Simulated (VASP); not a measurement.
# MgTa2As2 (P-3m1) in VASP: single point with HSE06

Aim: the single point of MgTa2As2 with HSE06.

All numbers are computed with VASP 6.6.1; they aren't measurements. Logs are shortened: lines on timing, memory, paths and dates and some standing lists are left out, and cuts for length are marked.

## Step 1: The cell of the first run

Symmetry: P-3m1, No. 164, trigonal system. The conventional cell has a = 3.979 Å, b = 3.979 Å, c = 6.855 Å, α = 90.00°, β = 90.00°, γ = 120.00°. Within 3.2 Å of Ta (site symmetry 3m) lie 4 As at 2.42 to 2.45 Å and 3 Ta at 2.85 Å. Within 3.2 Å of As (site symmetry 3m) lie 4 Ta at 2.42 to 2.45 Å and 3 Mg at 2.93 Å. Within 4.0 Å of Mg (site symmetry -3m) lie 6 As at 2.93 Å and 6 Ta at 3.46 Å and 6 Mg at 3.98 Å.

## Step 2: Single point, HSE06, non-collinear spin, zero start, spin-orbit coupling

Contents of POSCAR:

```
MgTa2As2
1.0
    3.9793270000      0.0000000000      0.0000000000
   -1.9896630000      3.4462010000      0.0000000000
    0.0000000000      0.0000000000      6.8545290000
Ta As Mg
2 2 1
Direct
    0.3333300000      0.6666700000      0.3773000000
    0.6666700000      0.3333300000      0.6227000000
    0.3333300000      0.6666700000      0.7346000000
    0.6666700000      0.3333300000      0.2654000000
    0.0000000000      0.0000000000      0.0000000000
```

Contents of INCAR.step1:

```
ALGO = Normal
EDIFF = 1E-5
ENCUT = 520
GGA = PE
GGA_COMPAT = F
ISIF = 2
ISMEAR = -1
KPAR = 2
LASPH = T
LCHARG = F
LMAXMIX = 4
LORBIT = 11
LORBMOM = T
LREAL = F
LSORBIT = T
LWAVE = T
MAGMOM = 0 0 0 0 0 0 0 0 0 0 0 0 0 0 0
NBANDS = 49
NELM = 150
PREC = Accurate
SIGMA = 0.1
```

Contents of INCAR.step2:

```
ALGO = Normal
EDIFF = 1E-6
ENCUT = 520
GGA = PE
GGA_COMPAT = F
HFSCREEN = 0.2079
ISIF = 2
ISMEAR = -1
ISTART = 1
KPAR = 2
LASPH = T
LCHARG = F
LHFCALC = T
LMAXMIX = 4
LORBIT = 11
LORBMOM = T
LREAL = F
LSORBIT = T
LWAVE = F
MAGMOM = 0 0 0 0 0 0 0 0 0 0 0 0 0 0 0
NBANDS = 49
NELM = 150
PREC = Accurate
PRECFOCK = Fast
SIGMA = 0.1
```

Contents of KPOINTS:

```
k-points
0
Gamma
  3 3 2
```

Potentials or basis: VASP PAW PBE potentials, release 64 (Ta_pv, As, Mg).

Launch:

```console
> cat potpaw_PBE.64/Ta_pv/POTCAR potpaw_PBE.64/As/POTCAR potpaw_PBE.64/Mg/POTCAR > POTCAR
> cp INCAR.step1 INCAR
> mpirun -np 2 vasp_ncl > vasp.out
> cp INCAR.step2 INCAR
> mpirun -np 2 vasp_ncl > vasp.out
```

OUTCAR:

```text
EDIFF = 1E-6
   ENCUT = 520
   GGA = PE
   HFSCREEN = 0.2079
   ISIF = 2
   ISMEAR = -1
   ISTART = 1
   LASPH = T
   LHFCALC = T
   LORBIT = 11
   LREAL = F
   LSORBIT = T
   NELM = 150
   PREC = Accurate
   PRECFOCK = Fast

 ion  position               nearest neighbor table
   1  0.333  0.667  0.377-   4 2.42   4 2.42   4 2.42   3 2.45   2 2.85   2 2.85   2 2.85   5 3.46
                             5 3.46   5 3.46
   2  0.667  0.333  0.623-   3 2.42   3 2.42   3 2.42   4 2.45   1 2.85   1 2.85   1 2.85   5 3.46
                             5 3.46   5 3.46
   3  0.333  0.667  0.735-   2 2.42   2 2.42   2 2.42   1 2.45   5 2.93   5 2.93   5 2.93
   4  0.667  0.333  0.265-   1 2.42   1 2.42   1 2.42   2 2.45   5 2.93   5 2.93   5 2.93
   5  0.000  0.000  0.000-   3 2.93   4 2.93   4 2.93   3 2.93   4 2.93   3 2.93   1 3.46   2 3.46
                             1 3.46   2 3.46   2 3.46   1 3.46

  LATTYP: Found a hexagonal cell.
 ALAT       =     3.9793270000
 C/A-ratio  =     1.7225347402

  Lattice vectors:

 A1 = (   3.9793270000,   0.0000000000,   0.0000000000)
 A2 = (  -1.9896630000,   3.4462010000,   0.0000000000)
 A3 = (   0.0000000000,   0.0000000000,   6.8545290000)

Analysis of symmetry for initial positions (statically):
=====================================================================
 Subroutine PRICEL returns:
 Original cell was already a primitive cell.

 Routine SETGRP: Setting up the symmetry group for a
 hexagonal supercell.

 Subroutine GETGRP returns: Found  4 space group operations
 (whereof  4 operations were pure point group operations)
 out of a pool of 24 trial point group operations.

The static configuration has the point symmetry C_2h.

Analysis of symmetry for dynamics (positions and initial velocities):
=====================================================================
 Subroutine PRICEL returns:
 Original cell was already a primitive cell.

 Routine SETGRP: Setting up the symmetry group for a
 hexagonal supercell.

 Subroutine GETGRP returns: Found  4 space group operations
 (whereof  4 operations were pure point group operations)
 out of a pool of 24 trial point group operations.

The dynamic configuration has the point symmetry C_2h.

Analysis of structural, dynamic, and magnetic symmetry:
=====================================================================
 Subroutine PRICEL returns:
 Original cell was already a primitive cell.

 Routine SETGRP: Setting up the symmetry group for a
 hexagonal supercell.

 Subroutine GETGRP returns: Found  4 space group operations
 (whereof  4 operations were pure point group operations)
 out of a pool of 24 trial point group operations.

The overall configuration has the point symmetry C_2h.

[... 580 lines left out ...]

 orbital moment (x)

 # of ion     p       d       tot
 ----------------------------------------
  1         0.000   0.000   0.000
  2         0.000   0.000   0.000
  3         0.000  -0.000   0.000
  4         0.000  -0.000   0.000
  5         0.000   0.000   0.000
 ----------------------------------------
            0.000   0.000   0.000

 orbital moment (y)

 # of ion     p       d       tot
 ----------------------------------------
  1         0.000   0.000   0.000
  2         0.000   0.000   0.000
  3         0.000  -0.000  -0.000
  4         0.000  -0.000  -0.000
  5         0.000   0.000   0.000
 ----------------------------------------
            0.000   0.000   0.000

 orbital moment (z)

 # of ion     p       d       tot
 ----------------------------------------
  1        -0.000   0.000   0.000
  2        -0.000   0.000   0.000
  3        -0.000  -0.000  -0.000
  4        -0.000  -0.000  -0.000
  5        -0.000   0.000  -0.000
 ----------------------------------------
           -0.000   0.000   0.000

 Spin-Orbit-Coupling matrix elements

 Ion:    1  E_soc:     -1.4065543
 l=   1
     0.0000000    -0.2101261    -0.2110431
    -0.2101261     0.0000000    -0.2101260
    -0.2110431    -0.2101260     0.0000000
 l=   2
     0.0000000    -0.0047493     0.0000000    -0.0047496    -0.0177661
    -0.0047493     0.0000000    -0.0149853    -0.0052478    -0.0047495
     0.0000000    -0.0149853     0.0000000    -0.0149852     0.0000000
    -0.0047496    -0.0052478    -0.0149852     0.0000000    -0.0047493
    -0.0177661    -0.0047495     0.0000000    -0.0047493     0.0000000
 l=   3
     0.0000000     0.0000000     0.0000000     0.0000000     0.0000000     0.0000000     0.0000000
     0.0000000     0.0000000     0.0000000     0.0000000     0.0000000     0.0000000     0.0000000
     0.0000000     0.0000000     0.0000000     0.0000000     0.0000000     0.0000000     0.0000000
     0.0000000     0.0000000     0.0000000     0.0000000     0.0000000     0.0000000     0.0000000
[... 69 lines left out ...]
 l=   2
     0.0000000    -0.0000001     0.0000000    -0.0000001    -0.0000001
    -0.0000001     0.0000000    -0.0000000    -0.0000000    -0.0000001
     0.0000000    -0.0000000     0.0000000    -0.0000000     0.0000000
    -0.0000001    -0.0000000    -0.0000000     0.0000000    -0.0000001
    -0.0000001    -0.0000001     0.0000000    -0.0000001     0.0000000
 l=   3
     0.0000000     0.0000000     0.0000000     0.0000000     0.0000000     0.0000000     0.0000000
     0.0000000     0.0000000     0.0000000     0.0000000     0.0000000     0.0000000     0.0000000
     0.0000000     0.0000000     0.0000000     0.0000000     0.0000000     0.0000000     0.0000000
     0.0000000     0.0000000     0.0000000     0.0000000     0.0000000     0.0000000     0.0000000
     0.0000000     0.0000000     0.0000000     0.0000000     0.0000000     0.0000000     0.0000000
     0.0000000     0.0000000     0.0000000     0.0000000     0.0000000     0.0000000     0.0000000
     0.0000000     0.0000000     0.0000000     0.0000000     0.0000000     0.0000000     0.0000000

 total charge

# of ion       s       p       d       tot
------------------------------------------
    1        0.331   6.209   2.620   9.160
    2        0.331   6.209   2.620   9.160
    3        1.220   1.795   0.105   3.120
    4        1.220   1.795   0.105   3.120
    5        0.143   0.107   0.025   0.275
--------------------------------------------------
tot          3.245  16.115   5.474  24.834

 magnetization (x)

# of ion       s       p       d       tot
------------------------------------------
    1        0.000  -0.000  -0.000  -0.000
    2        0.000  -0.000  -0.000  -0.000
    3       -0.000   0.000  -0.000   0.000
    4       -0.000   0.000  -0.000   0.000
    5        0.000  -0.000  -0.000  -0.000
--------------------------------------------------
tot         -0.000   0.000  -0.000  -0.000

 magnetization (y)

# of ion       s       p       d       tot
------------------------------------------
    1        0.000  -0.000  -0.000  -0.000
    2        0.000  -0.000  -0.000  -0.000
    3       -0.000   0.000  -0.000   0.000
    4       -0.000   0.000  -0.000   0.000
    5        0.000  -0.000  -0.000  -0.000
--------------------------------------------------
tot         -0.000   0.000  -0.000  -0.000

 magnetization (z)

# of ion       s       p       d       tot
------------------------------------------
    1        0.000   0.000   0.000   0.000
    2        0.000   0.000   0.000   0.000
    3        0.000   0.000   0.000   0.000
    4        0.000   0.000   0.000   0.000
    5        0.000   0.000   0.000   0.000
--------------------------------------------------
tot          0.000   0.000   0.000   0.000
```

OUTCAR.step1:

```text
EDIFF = 1E-5
   ENCUT = 520
   GGA = PE
   ISIF = 2
   ISMEAR = -1
   LASPH = T
   LORBIT = 11
   LREAL = F
[... 808 lines left out ...]
    2        0.000  -0.000  -0.000  -0.000
    3        0.000  -0.000  -0.000  -0.000
    4        0.000  -0.000  -0.000  -0.000
    5        0.000   0.000   0.000   0.000
--------------------------------------------------
tot          0.000  -0.000  -0.000  -0.000

 magnetization (z)

# of ion       s       p       d       tot
------------------------------------------
    1        0.000   0.000   0.000   0.000
    2        0.000   0.000   0.000   0.000
    3        0.000   0.000   0.000   0.000
    4        0.000   0.000   0.000   0.000
    5        0.000   0.000   0.000   0.000
--------------------------------------------------
tot          0.000   0.000   0.000   0.000
```

Run time: 11 min. Hardware: 2 MPI ranks of Intel Xeon Platinum 8488C (Sapphire Rapids), shared host; peak memory 0.55 GiB.

Results:

```
Free energy                                           : -41.6612 eV
Pressure                                              : 17.5 GPa
Largest force                                         : 4.014 eV/Å
Net moment                                            : 0.00 μB per cell
Valence electrons inside the program's atomic spheres : Ta 9.16; As 3.12; Mg 0.28
```

Forces in eV/Å, atoms in the order of the input:
```
Ta   0.001 -0.001 -0.159
Ta  -0.001  0.001  0.159
As   0.001  0.000  4.014
As  -0.001  0.000 -4.014
Mg   0.000  0.000  0.000
```

Stress tensor (GPa, compression positive):
```
15.85 -0.01  0.00
-0.01 15.84  0.00
 0.00  0.00 20.87
```

Moments on the atoms (μB; x, y, z):
```
Ta  0.00 0.00 0.00
Ta  0.00 0.00 0.00
As  0.00 0.00 0.00
As  0.00 0.00 0.00
Mg  0.00 0.00 0.00
```

Caveat: the k points lie up to 0.61 Å⁻¹ apart; the PAW data sets were made with another functional, which shifts forces and pressure a little.
